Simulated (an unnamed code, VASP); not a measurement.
## Ti3C2 in VASP and in the unnamed code

```xyz
10
Lattice="3.0421 0.0000 0.0000 -1.5210 2.6345 0.0000 1.7982 0.0000 14.9846" Properties=species:S:1:pos:R:3 pbc="T T T"
Ti    1.8234    1.7554   12.6228
Ti    2.4454    0.8791    5.1305
Ti    1.4958    0.8791    2.3618
Ti    0.8738    1.7554    9.8541
Ti    0.0000    0.0000    0.0000
Ti    0.8991    0.0000    7.4923
C     3.3292    0.8796   13.6924
C     0.9091    1.7549    6.2000
C     2.4101    0.8796    8.7846
C    -0.0100    1.7549    1.2923
```

Change from the starting cell: shear of c along a, cell held, atoms relaxed: +12.0 %.

Alike in both runs: functional PBEsol; k mesh 12 × 12 × 4; occupations gaussian, width 0.1 eV; no spin polarisation.

The unnamed code relaxed the structure, and its values are those at the end. VASP's run is a single point on that final structure, the one shown.

|  | VASP | unnamed code |
| --- | --- | --- |
| version | VASP 6.6.1 | unnamed code |
| potentials or method | VASP PAW PBE potentials, release 64 (Ti_sv, C) | scalar-relativistic, plane waves, PAW |
| plane-wave cutoff (eV) | 800 | 420 |
| valence electrons in the cell | 88 | 88 |

|  | VASP | unnamed code | unnamed code less VASP |
| --- | --- | --- | --- |
| gap on the k mesh at the Fermi level (eV) | none | none | - |
| pressure (GPa) | -0.8 | -1.0 | -0.18 |
| rms of the force components (eV/Å) | 0.008 | 0.001 | -0.0078 |

VASP's potentials were made for PBE, not for PBEsol. A gap of «none» marks a metal or a gap that the smearing closes. The unnamed code's warnings: stress scf threshold loose.

Run times:

- unnamed code: 120 s of wall time on 2 threads of an AMD EPYC 7R43 (Zen 3), started by `dft run input.yaml --threads 2 --pin off --max-ram 5120MiB --backend cpu --events-out ev --progress --plain --runs-dir out`.

Each run was timed once on a shared host, so it is rough. The unnamed code's time covers its whole relaxation, of 5 steps. The unnamed code was a development build. These times show the scale of the cost.
